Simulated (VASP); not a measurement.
# AlCo (rocksalt type) (Fm-3m) in VASP: single point with PBE

Aim: the single point of AlCo (rocksalt type) with PBE.

Everything below comes from runs of VASP 6.6.1. Logs are shortened: lines on timing, memory, paths and dates and some standing lists are left out, and cuts for length are marked.

### 1 The cell of the first run

It takes space group Fm-3m (No. 225, cubic). The conventional cell has a = 4.589 Å, b = 4.589 Å, c = 4.589 Å, α = 90.00°, β = 90.00°, γ = 90.00°. Within 3.0 Å of Co (site symmetry m-3m) lie 6 Al at 2.29 Å. Al (site symmetry m-3m) has 6 Co at 2.29 Å within 3.0 Å.

### 2 Single point, PBE (12.08 Å³/atom)

The input, INCAR:

```
SYSTEM = AlCo
PREC = Accurate ; ENCUT = 600
EDIFF = 1E-6 ; ISMEAR = -1
SIGMA = 0.05 ; LREAL = .FALSE.
LASPH = .TRUE. ; NELM = 120
ALGO = Normal ; ISIF = 2
LWAVE = .FALSE. ; LCHARG = .TRUE.
GGA = PE ; LELF = .TRUE.
LVHAR = .TRUE. ; NBANDS = 13
GGA_COMPAT = .FALSE.
```

The input, KPOINTS:

```
regular mesh
0
G
  15 15 15
  0 0 0
```

The input, POSCAR:

```
AlCo
1.0
    0.0000000000      2.2944755942      2.2944755942
    2.2944755942      0.0000000000      2.2944755942
    2.2944755942      2.2944755942      0.0000000000
Co Al
1 1
Direct
    0.0000000000      0.0000000000      0.0000000000
    0.5000000000      0.5000000000      0.5000000000
```

Potentials or basis: VASP PAW PBE potentials, release 64 (Co, Al).

The run is started by

```bash
$ cat potpaw_PBE.64/Co/POTCAR potpaw_PBE.64/Al/POTCAR > POTCAR
$ mpirun -np 1 vasp_std > vasp.out
```

OUTCAR:

```text
SYSTEM = AlCo
   PREC = Accurate
   ENCUT = 600
   EDIFF = 1E-6
   ISMEAR = -1
   LREAL = .FALSE.
   LASPH = .TRUE.
   NELM = 120
   ISIF = 2
   GGA = PE

 ion  position               nearest neighbor table
   1  0.000  0.000  0.000-   2 2.29   2 2.29   2 2.29   2 2.29   2 2.29   2 2.29
   2  0.500  0.500  0.500-   1 2.29   1 2.29   1 2.29   1 2.29   1 2.29   1 2.29

  LATTYP: Found a face centered cubic cell.
 ALAT       =     4.5889511884

  Lattice vectors:

 A1 = (   0.0000000000,   2.2944755942,   2.2944755942)
 A2 = (   2.2944755942,   0.0000000000,   2.2944755942)
 A3 = (   2.2944755942,   2.2944755942,   0.0000000000)

Analysis of symmetry for initial positions (statically):
=====================================================================
 Subroutine PRICEL returns:
 Original cell was already a primitive cell.

 Routine SETGRP: Setting up the symmetry group for a
 face centered cubic supercell.

 Subroutine GETGRP returns: Found 48 space group operations
 (whereof 48 operations were pure point group operations)
 out of a pool of 48 trial point group operations.

The static configuration has the point symmetry O_h .

Analysis of symmetry for dynamics (positions and initial velocities):
=====================================================================
 Subroutine PRICEL returns:
 Original cell was already a primitive cell.

 Routine SETGRP: Setting up the symmetry group for a
 face centered cubic supercell.

 Subroutine GETGRP returns: Found 48 space group operations
 (whereof 48 operations were pure point group operations)
 out of a pool of 48 trial point group operations.

The dynamic configuration has the point symmetry O_h .

 Subroutine INISYM returns: Found 48 space group operations
 (whereof 48 operations are pure point group operations),
 and found     1 'primitive' translations

----------------------------------------------------------------------------------------

                                     Primitive cell

  volume of cell :      24.1591

  direct lattice vectors                    reciprocal lattice vectors
     0.000000000  2.294475594  2.294475594    -0.217914717  0.217914717  0.217914717
     2.294475594  0.000000000  2.294475594     0.217914717 -0.217914717  0.217914717
     2.294475594  2.294475594  0.000000000     0.217914717  0.217914717 -0.217914717

  length of vectors
     3.244878504  3.244878504  3.244878504     0.377439362  0.377439362  0.377439362

  position of ions in fractional coordinates (direct lattice)
     0.000000000  0.000000000  0.000000000
     0.500000000  0.500000000  0.500000000

  ion indices of the primitive-cell ions
   primitive index   ion index
                 1           1
                 2           2

----------------------------------------------------------------------------------------

 KPOINTS: regular mesh

Automatic generation of k-mesh.
 Grid dimensions read from file:
 generate k-points for:   15   15   15

 Generating k-lattice:

  Cartesian coordinates                     Fractional coordinates (reciprocal lattice)
    -0.014527648  0.014527648  0.014527648     0.066666667  0.000000000  0.000000000
     0.014527648 -0.014527648  0.014527648     0.000000000  0.066666667  0.000000000
     0.014527648  0.014527648 -0.014527648     0.000000000  0.000000000  0.066666667

  Length of vectors
     0.025162624  0.025162624  0.025162624

  Shift w.r.t. Gamma in fractional coordinates (k-lattice)
     0.000000000  0.000000000  0.000000000

 Subroutine IBZKPT returns following result:
 ===========================================

 Found    120 irreducible k-points:

 Following reciprocal coordinates:
            Coordinates               Weight
  0.000000  0.000000  0.000000      1.000000
  0.066667  0.000000  0.000000      8.000000
  0.133333  0.000000  0.000000      8.000000
  0.200000  0.000000  0.000000      8.000000
  0.266667  0.000000  0.000000      8.000000
  0.333333  0.000000  0.000000      8.000000
[... 16 lines left out ...]
  0.133333  0.133333  0.000000      6.000000
  0.200000  0.133333  0.000000     24.000000
 [... further k-points ...]
   k-points           NKPTS =    120   k-points in BZ     NKDIM =    120   number of bands    NBANDS=     13
   number of dos      NEDOS =    301   number of ions     NIONS =      2
   total plane-waves  NPLWV =  21952
   dimension x,y,z NGX =    28 NGY =   28 NGZ =   28
   dimension x,y,z NGXF=    56 NGYF=   56 NGZF=   56
   ions per type =               1   1
   NGX,Y,Z   is equivalent  to a cutoff of  14.35, 14.35, 14.35 a.u.
   NGXF,Y,Z  is equivalent  to a cutoff of  28.69, 28.69, 28.69 a.u.
 SYSTEM =  AlCo
   PREC   = accura    normal or accurate (medium, high low for compatibility)
   ISTART =      0    job   : 0-new  1-cont  2-samecut
   ICHARG =      2    charge: 1-file 2-atom 10-const
   ISPIN  =      1    spin polarized calculation?
   LNONCOLLINEAR =      F non collinear calculations
   LSORBIT =      F    spin-orbit coupling
   LASPH  =      T    aspherical Exc in radial PAW
   ENCUT  =  600.0 eV  44.10 Ry    6.64 a.u.   6.48  6.48  6.48*2*pi/ulx,y,z
   NELM   =    120;   NELMIN=  2; NELMDL= -5     # of ELM steps
   EDIFF  = 0.1E-05   stopping-criterion for ELM
   LREAL  =      F    real-space projection
[... 7 lines left out ...]
   TEBEG  =    0.0;   TEEND  =   0.0 temperature during run
   PSTRESS=    0.0 pullay stress
   NELECT =      12.0000    total number of electrons
   NUPDOWN=      -1.0000    fix difference up-down
   EMIN   =  10.00;   EMAX   =-10.00  energy-range for DOS
   EFERMI =   0.00;   METHOD = LEGACY
   ISMEAR =    -1;   SIGMA  =   0.05  broadening in eV -4-tet -1-fermi 0-gaus
   EFERMI_NEDOS =   21; number of points for ismear=-14 and -15
   IALGO  =     38    algorithm
   IMIX   =      4    mixing-type and parameters
     AMIX     =   0.40;   BMIX     =  1.00
     AMIX_MAG =   1.60;   BMIX_MAG =  1.00
  volume/ion in A,a.u.               =      12.08        81.52
  Fermi-wavevector in a.u.,A,eV,Ry     =   1.296508  2.450045 22.870475  1.680933
  Thomas-Fermi vector in A             =   2.427960
   LORBIT       =      0    0 simple, 1 ext, 2 COOP (PROOUT), +10 PAW based schemes
   GGA     = PE    functional components
   LHFCALC =     F    Hartree Fock is set to
   AEXX    =    0.0000 exact exchange contribution
   IVDW    =     0    specifies the selected vdW correction
   LEPSILON=     F    determine dielectric tensor
   LRPA    =     F    only Hartree local field effects (RPA)
 non-spin polarized calculation
  energy-cutoff  :      600.00
  volume of cell :       24.16
 maximum number of plane-waves:       869
 NGX is ok and might be reduce to    28

 number of electron      12.0000003 magnetization

 Free energy of the ion-electron system (eV)
  ---------------------------------------------------
  ext. energy  EPLUGINS =         0.00000000
  ---------------------------------------------------
  free energy    TOTEN  =       -10.15345421 eV

  energy without entropy =      -10.14399474  energy(sigma->0) =      -10.14872447

 E-fermi :   9.9392     XC(G=0): -11.9726

 val. band max:        9.9332877960   @ k =  -0.3333   0.4667   0.2000
 cond. band min:       9.9657398242   @ k =  -0.4000   0.2667   0.0667
 fundamental gap:      0.0324520282
 Fermi energy:         9.9392455378

 k-point     1 :       0.0000    0.0000    0.0000
  band No.  band energies     occupation
      1      -0.6815      2.00000
      2       8.1592      2.00000
      3       8.1592      2.00000
      4       8.1592      2.00000
      5       8.3689      2.00000
      6       8.3689      2.00000
      7      18.1251      0.00000
      8      18.1251      0.00000
      9      18.1251      0.00000
     10      21.8233      0.00000
     11      21.8233      0.00000
     12      21.8233      0.00000
     13      21.9766      0.00000

 k-point     2 :       0.0667    0.0000    0.0000
  band No.  band energies     occupation
      1      -0.5836      2.00000
      2       8.1080      2.00000
      3       8.1795      2.00000
      4       8.1795      2.00000
      5       8.3559      2.00000
      6       8.3559      2.00000
      7      17.4341      0.00000
      8      18.0921      0.00000
      9      18.0921      0.00000
     10      21.0200      0.00000
     11      21.9734      0.00000
     12      21.9734      0.00000
     13      23.3871      0.00000

 k-point     3 :       0.1333    0.0000    0.0000
  band No.  band energies     occupation
      1      -0.2916      2.00000
      2       7.9541      2.00000
      3       8.1694      2.00000
      4       8.1694      2.00000
      5       8.3903      2.00000
      6       8.3903      2.00000
      7      15.9154      0.00000
      8      18.0097      0.00000
      9      18.0097      0.00000
     10      20.6594      0.00000
     11      22.3109      0.00000
     12      22.3109      0.00000
     13      24.4059      0.00000
[... 305 lines left out ...]
 k-point    23 :       0.1333    0.1333    0.0000
  band No.  band energies     occupation
      1      -0.1634      2.00000
      2       7.9353      2.00000
      3       8.1039      2.00000
      4       8.2781      2.00000
      5       8.2781      2.00000
      6       8.4457      2.00000
      7      16.6725      0.00000
      8      16.6725      0.00000
      9      17.9312      0.00000
     10      19.5726      0.00000
     11      21.5816      0.00000
     12      23.2877      0.00000
     13      23.2877      0.00000

 k-point    24 :       0.2000    0.1333    0.0000
  band No.  band energies     occupation
      1       0.1877      2.00000
      2       7.7847      2.00000
      3       7.9495      2.00000
      4       8.2756      2.00000
      5       8.3838      2.00000
      6       8.5486      2.00000
      7      15.4536      0.00000
      8      16.1922      0.00000
      9      18.1742      0.00000
     10      19.5381      0.00000
     11      20.1985      0.00000
     12      23.5670      0.00000
     13      23.7852      0.00000

 [... further k-points ...]

------------------------ aborting loop because EDIFF is reached ----------------------------------------

  FORCE on cell =-STRESS in cart. coord.  units (eV):
  Direction    XX          YY          ZZ          XY          YZ          ZX
  --------------------------------------------------------------------------------------
  -------------------------------------------------------------------------------------
  Total        3.0137814      3.0137814      3.0137814     -0.0000000      0.0000000     -0.0000000
  in kB      199.8674214    199.8674214    199.8674214     -0.0000000      0.0000000     -0.0000000
  external PRESSURE =     199.8674214 kB  Pullay stress =       0.0000000 kB

 VOLUME and BASIS-vectors are now :
 -----------------------------------------------------------------------------
  energy-cutoff  :      600.00
  volume of cell :       24.16
      direct lattice vectors                 reciprocal lattice vectors
     0.000000000  2.294475594  2.294475594    -0.217914717  0.217914717  0.217914717
     2.294475594  0.000000000  2.294475594     0.217914717 -0.217914717  0.217914717
     2.294475594  2.294475594  0.000000000     0.217914717  0.217914717 -0.217914717

 POSITION                                       TOTAL-FORCE (eV/Angst)
 -----------------------------------------------------------------------------------
      0.00000      0.00000      0.00000         0.000000      0.000000      0.000000
      2.29448      2.29448      2.29448         0.000000     -0.000000     -0.000000
 -----------------------------------------------------------------------------------
    total drift:                               -0.000000     -0.000000      0.000000

  FREE ENERGIE OF THE ION-ELECTRON SYSTEM (eV)
  ---------------------------------------------------
  free  energy   TOTEN  =       -10.1534542077 eV

  energy  without entropy=      -10.1439947403  energy(sigma->0) =      -10.14872447
```

Wall time 47 s (1 thread of Intel Xeon (Emerald Rapids), shared host); peak memory 0.2 GiB.

What came out:

| Quantity | Value |
| --- | --- |
| Free energy | -10.1535 eV |
| Pressure | 20.0 GPa |
| Band gap on the k mesh | zero (bands 6 and 7 overlap by 0.09 eV) |

Caveat: the cell stands under pressure; the run has no spin polarisation. Spin polarisation is off, so any magnetic state and its effect on volume and gap are missing.

The gap in the log of VASP goes by the Fermi energy; the results here count the filled bands.